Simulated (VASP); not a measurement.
# TaN (P6_3mc) in VASP: further runs

The runs below take TaN through single point, with PBE.

Everything below comes from runs of VASP 6.6.1. Logs are shortened: lines on timing, memory, paths and dates and some standing lists are left out, and cuts for length are marked.

**1. The cell of the first run**

It takes space group P6_3mc (No. 186, hexagonal). Conventional cell: a = 3.388 Å, b = 3.388 Å, c = 5.187 Å, α = 90.00°, β = 90.00°, γ = 120.00°. Ta (site symmetry 3m) has 4 N at 1.68 to 2.16 Å within 2.2 Å. N (site symmetry 3m) has 4 Ta at 1.68 to 2.16 Å within 2.2 Å.

**2. Single point, PBE**

The input, INCAR:

```
  PREC = Accurate
  ENCUT = 520
  EDIFF = 1E-7
  ISMEAR = 0
  SIGMA = 0.15
  LREAL = F
  LASPH = T
  NELM = 80
  ALGO = Normal
  ISIF = 2
  LWAVE = F
  LCHARG = F
  GGA = PE
  NBANDS = 24
```

The input, KPOINTS:

```
regular mesh
0
Gamma
  15 15 8
```

The input, POSCAR:

```
TaN
1.0
    3.3883429797      0.0000000000      0.0000000000
   -1.6941714899      2.9343910972      0.0000000000
    0.0000000000      0.0000000000      5.1872384312
Ta N
2 2
Direct
    0.3333333333      0.6666666667      0.0304880884
    0.6666666667      0.3333333333      0.5304880884
    0.3333333333      0.6666666667      0.3545119116
    0.6666666667      0.3333333333      0.8545119116
```

Potentials or basis: VASP PAW PBE potentials, release 64 (Ta_pv, N).

Launch:

```console
> cat potpaw_PBE.64/Ta_pv/POTCAR potpaw_PBE.64/N/POTCAR > POTCAR
> mpirun -np 1 vasp_std > vasp.out
```

OUTCAR:

```text
PREC = Accurate
   ENCUT = 520
   EDIFF = 1E-7
   ISMEAR = 0
   LREAL = F
   LASPH = T
   NELM = 80
   ISIF = 2
   GGA = PE

 ion  position               nearest neighbor table
   1  0.333  0.667  0.030-   3 1.68   4 2.16   4 2.16   4 2.16   2 3.25   2 3.25   2 3.25   2 3.25
                             2 3.25   2 3.25
   2  0.667  0.333  0.530-   4 1.68   3 2.16   3 2.16   3 2.16   1 3.25   1 3.25   1 3.25   1 3.25
                             1 3.25   1 3.25
   3  0.333  0.667  0.355-   1 1.68   2 2.16   2 2.16   2 2.16
   4  0.667  0.333  0.855-   2 1.68   1 2.16   1 2.16   1 2.16

  LATTYP: Found a hexagonal cell.
 ALAT       =     3.3883429797
 C/A-ratio  =     1.5309071314

  Lattice vectors:

 A1 = (   3.3883429797,   0.0000000000,   0.0000000000)
 A2 = (  -1.6941714899,   2.9343910972,   0.0000000000)
 A3 = (   0.0000000000,   0.0000000000,   5.1872384312)

Analysis of symmetry for initial positions (statically):
=====================================================================
 Subroutine PRICEL returns:
 Original cell was already a primitive cell.

 Routine SETGRP: Setting up the symmetry group for a
 hexagonal supercell.

 Subroutine GETGRP returns: Found 12 space group operations
 (whereof  6 operations were pure point group operations)
 out of a pool of 24 trial point group operations.

The static configuration has the point symmetry C_3v.
 The point group associated with its full space group is C_6v.

Analysis of symmetry for dynamics (positions and initial velocities):
=====================================================================
 Subroutine PRICEL returns:
 Original cell was already a primitive cell.

 Routine SETGRP: Setting up the symmetry group for a
 hexagonal supercell.

 Subroutine GETGRP returns: Found 12 space group operations
 (whereof  6 operations were pure point group operations)
 out of a pool of 24 trial point group operations.

The dynamic configuration has the point symmetry C_3v.
 The point group associated with its full space group is C_6v.

 Subroutine INISYM returns: Found 12 space group operations
 (whereof  6 operations are pure point group operations),
 and found     1 'primitive' translations

----------------------------------------------------------------------------------------

                                     Primitive cell

  volume of cell :      51.5753

  direct lattice vectors                    reciprocal lattice vectors
[... 91 lines left out ...]
   EDIFF  = 0.1E-06   stopping-criterion for ELM
   LREAL  =      F    real-space projection
   EDIFFG = 0.1E-05   stopping-criterion for IOM
   NSW    =      0    number of steps for IOM
   IBRION =     -1    ionic relax: 0-MD 1-quasi-New 2-CG
   NFREE  =      0    steps in history (QN), initial steepest desc. (CG)
   ISIF   =      2    stress and relaxation
   ISYM   =      2    0-nonsym 1-usesym 2-fastsym
   POTIM  = 0.5000    time-step for ionic-motion
   TEBEG  =    0.0;   TEEND  =   0.0 temperature during run
   PSTRESS=    0.0 pullay stress
   NELECT =      32.0000    total number of electrons
   NUPDOWN=      -1.0000    fix difference up-down
   EMIN   =  10.00;   EMAX   =-10.00  energy-range for DOS
   EFERMI =   0.00;   METHOD = LEGACY
   ISMEAR =     0;   SIGMA  =   0.15  broadening in eV -4-tet -1-fermi 0-gaus
   EFERMI_NEDOS =   21; number of points for ismear=-14 and -15
   IALGO  =     38    algorithm
   IMIX   =      4    mixing-type and parameters
     AMIX     =   0.40;   BMIX     =  1.00
     AMIX_MAG =   1.60;   BMIX_MAG =  1.00
  volume/ion in A,a.u.               =      12.89        87.01
  Fermi-wavevector in a.u.,A,eV,Ry     =   1.396296  2.638618 26.526514  1.949644
  Thomas-Fermi vector in A             =   2.519664
   LORBIT       =      0    0 simple, 1 ext, 2 COOP (PROOUT), +10 PAW based schemes
   GGA     = PE    functional components
   LHFCALC =     F    Hartree Fock is set to
   AEXX    =    0.0000 exact exchange contribution
   IVDW    =     0    specifies the selected vdW correction
   LEPSILON=     F    determine dielectric tensor
   LRPA    =     F    only Hartree local field effects (RPA)
 non-spin polarized calculation
 Gauss-broadening in eV      SIGMA  =   0.15
  energy-cutoff  :      520.00
  volume of cell :       51.58
 maximum number of plane-waves:      1407
 NGX is ok and might be reduce to    28

 number of electron      31.9999999 magnetization

 Free energy of the ion-electron system (eV)
  ---------------------------------------------------
  ext. energy  EPLUGINS =         0.00000000
  ---------------------------------------------------
  free energy    TOTEN  =       -40.20386817 eV

  energy without entropy =      -40.18442116  energy(sigma->0) =      -40.19414467

 E-fermi :   6.7240     XC(G=0): -12.1146

 val. band max:        6.7206583000   @ k =   0.1333   0.1333   0.1250
 cond. band min:       6.7269236713   @ k =   0.1333   0.0667   0.5000
 fundamental gap:      0.0062653713
 Fermi energy:         6.7239949230

 k-point     1 :       0.0000    0.0000    0.0000
  band No.  band energies     occupation
      1     -29.4725      2.00000
      2     -28.7994      2.00000
      3     -28.3253      2.00000
      4     -28.3253      2.00000
      5     -28.2107      2.00000
      6     -28.2107      2.00000
[... 637 lines left out ...]
     23      12.4580      0.00000
     24      12.9668      0.00000

 [... further k-points ...]

------------------------ aborting loop because EDIFF is reached ----------------------------------------

  FORCE on cell =-STRESS in cart. coord.  units (eV):
  Direction    XX          YY          ZZ          XY          YZ          ZX
  --------------------------------------------------------------------------------------
  -------------------------------------------------------------------------------------
  Total       -1.4096211     -1.4096211     40.7792118      0.0000000      0.0000000      0.0000000
  in kB      -43.7896441    -43.7896441   1266.7993671      0.0000000      0.0000000      0.0000000
  external PRESSURE =     393.0733596 kB  Pullay stress =       0.0000000 kB

 VOLUME and BASIS-vectors are now :
 -----------------------------------------------------------------------------
  energy-cutoff  :      520.00
  volume of cell :       51.58
      direct lattice vectors                 reciprocal lattice vectors
     3.388342980  0.000000000  0.000000000     0.295129509  0.170393101  0.000000000
    -1.694171490  2.934391097  0.000000000     0.000000000  0.340786203  0.000000000
     0.000000000  0.000000000  5.187238431     0.000000000  0.000000000  0.192780805

 POSITION                                       TOTAL-FORCE (eV/Angst)
 -----------------------------------------------------------------------------------
     -0.00000      1.95626      0.15815         0.000000     -0.000000    -10.325527
      1.69417      0.97813      2.75177        -0.000000      0.000000    -10.325527
     -0.00000      1.95626      1.83894         0.000000     -0.000000     10.325527
      1.69417      0.97813      4.43256        -0.000000      0.000000     10.325527
 -----------------------------------------------------------------------------------
    total drift:                               -0.000000      0.000000      0.000066

  FREE ENERGIE OF THE ION-ELECTRON SYSTEM (eV)
  ---------------------------------------------------
  free  energy   TOTEN  =       -40.2038681720 eV

  energy  without entropy=      -40.1844211595  energy(sigma->0) =      -40.19414467
```

Wall time 96 s (1 thread of Intel Xeon 6975P-C (Granite Rapids), shared host); peak memory 0.27 GiB.

Results:

| Item | Value |
| --- | --- |
| Free energy | -40.2039 eV |
| Pressure | 39.3 GPa |
| Largest force | 10.326 eV/Å |
| Band gap on the k mesh | zero (bands 16 and 17 overlap by 1.46 eV) |

Forces in eV/Å, atoms in the order of the input:
```
Ta    0.000   0.000 -10.326
Ta    0.000   0.000 -10.326
N     0.000   0.000  10.326
N     0.000   0.000  10.326
```

Stress tensor (GPa, compression positive):
```
 -4.38   0.00   0.00
  0.00  -4.38   0.00
  0.00   0.00 126.68
```

Caveat: the cell differs from its parent crystal (strain +e along x and -e along y +0.0000, strain +e along z and -e/2 along x and y -0.1500); the stress differs along the axes, from -4 to 127 GPa; spin-orbit coupling is left out, which moves the levels of the heavy elements; forces of over 1 eV/Å act on the atoms, so gaps and moduli don't describe the material at rest.

**3. Single point, PBE**

The input, INCAR:

```
SYSTEM = TaN
  PREC = Accurate
  ENCUT = 520
  EDIFF = 1E-6
  ISMEAR = 0
  SIGMA = 0.15
  LREAL = .False.
  LASPH = .True.
  NELM = 80
  ALGO = Normal
  ISIF = 2
  LWAVE = .False.
  LCHARG = .False.
  GGA = PE
  NBANDS = 24
```

The input, KPOINTS:

```
regular mesh
0
Gamma
  15 15 8
  0 0 0
```

The input, POSCAR:

```
TaN
1.0
    3.2701449688      0.0000000000      0.0000000000
   -1.6350724844      2.8320286170      0.0000000000
    0.0000000000      0.0000000000      5.6449359399
Ta N
2 2
Direct
    0.3333333333      0.6666666667      0.0304880884
    0.6666666667      0.3333333333      0.5304880884
    0.3333333333      0.6666666667      0.3545119116
    0.6666666667      0.3333333333      0.8545119116
```

Potentials or basis: VASP PAW PBE potentials, release 64 (Ta_pv, N).

Launch:

```console
> cat potpaw_PBE.64/Ta_pv/POTCAR potpaw_PBE.64/N/POTCAR > POTCAR
> mpirun -np 1 vasp_std > vasp.out
```

Run time: 43 s. Hardware: 1 thread of Intel Xeon 6975P-C (Granite Rapids), shared host; peak memory 0.26 GiB.

Results (log left out):

```yaml
Free_energy: -42.6951 eV
Pressure: 13.1 GPa
Largest_force: 3.399 eV/Å
Band_gap_on_the_k_mesh: zero (bands 16 and 17 overlap by 0.81 eV)
```

Forces in eV/Å, atoms in the order of the input:
```
Ta   0.000  0.000 -3.399
Ta   0.000  0.000 -3.399
N    0.000  0.000  3.399
N    0.000  0.000  3.399
```

Stress tensor (GPa, compression positive):
```
-5.43  0.00  0.00
 0.00 -5.43  0.00
 0.00  0.00 50.27
```

Levels at points of the mesh, in eV from the Fermi level:
| k point | band 13 | band 14 | band 15 | band 16 | band 17 | band 18 | band 19 | band 20 |
| --- | --- | --- | --- | --- | --- | --- | --- | --- |
| (0.00, 0.00, 0.00) | -4.84 | -4.84 | -1.08 | -0.66 | -0.25 | -0.25 | 1.89 | 1.89 |
| (0.00, 0.00, 0.50) | -5.53 | -5.53 | 0.55 | 0.55 | 0.93 | 0.93 | 0.93 | 0.93 |

Caveat: the cell differs from its parent crystal (strain +e along x and -e along y +0.0000, strain +e along z and -e/2 along x and y -0.0750); the stress differs along the axes, from -5 to 50 GPa; spin-orbit coupling is left out, which moves the levels of the heavy elements; forces of over 1 eV/Å act on the atoms, so gaps and moduli don't describe the material at rest.

(Continued in part 2 of 2.)

The gap in the log of VASP goes by the Fermi energy; the results here count the filled bands.